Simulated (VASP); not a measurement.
Input of a VASP 6.6.1 run:

The input INCAR:

```
SYSTEM = Dy2Ti
  PREC = Accurate
  ENCUT = 600
  EDIFF = 1E-6
  ISMEAR = 0
  SIGMA = 0.2
  LREAL = .FALSE.
  LASPH = .TRUE.
  NELM = 200
  ALGO = Normal
  ISIF = 2
  LWAVE = .FALSE.
  LCHARG = .FALSE.
  GGA = PE
  NBANDS = 33
  GGA_COMPAT = .FALSE.
  LMAXMIX = 6
```

Contents of KPOINTS:

```
regular mesh
0
G
  5 5 6
  0 0 0
```

File POSCAR:

```
Dy2Ti
1.0
    5.2277777603      0.0000000000      0.0000000000
   -2.6138888802      4.5273883458      0.0000000000
    0.0000000000      0.0000000000      3.2011441891
Dy Ti
2 1
Direct
    0.3333333333      0.6666666667      0.0000000000
    0.6666666667      0.3333333333      0.0000000000
    0.0000000000      0.0000000000      0.5000000000
```

Potentials or basis: VASP PAW PBE potentials, release 64 (Dy, Ti_sv).

The run is started by

```bash
$ cat potpaw_PBE.64/Dy/POTCAR potpaw_PBE.64/Ti_sv/POTCAR > POTCAR
$ mpirun -np 1 vasp_std > vasp.out
```

Q: What does it give for the pressure?

A: -1.9 GPa.

Q: What does it give for the band gap on the k mesh?

A: Zero (bands 26 and 27 overlap by 0.12 eV).

Stress tensor (GPa, compression positive):
```
-1.42  0.00  0.00
 0.00 -1.42  0.00
 0.00  0.00 -2.73
```

Caveat: spin-orbit coupling is left out, which moves the levels of the heavy elements; semilocal functionals describe open f shells poorly, which spoils levels, moments and volumes. Spin polarisation is off, so any magnetic state and its effect on volume and gap are missing.

Timing: the PBE single point behind this (3 atoms in its input) took 4.7 min (wall time) on one MPI rank of Intel Xeon 8481C. The host was shared, so the time is rough.
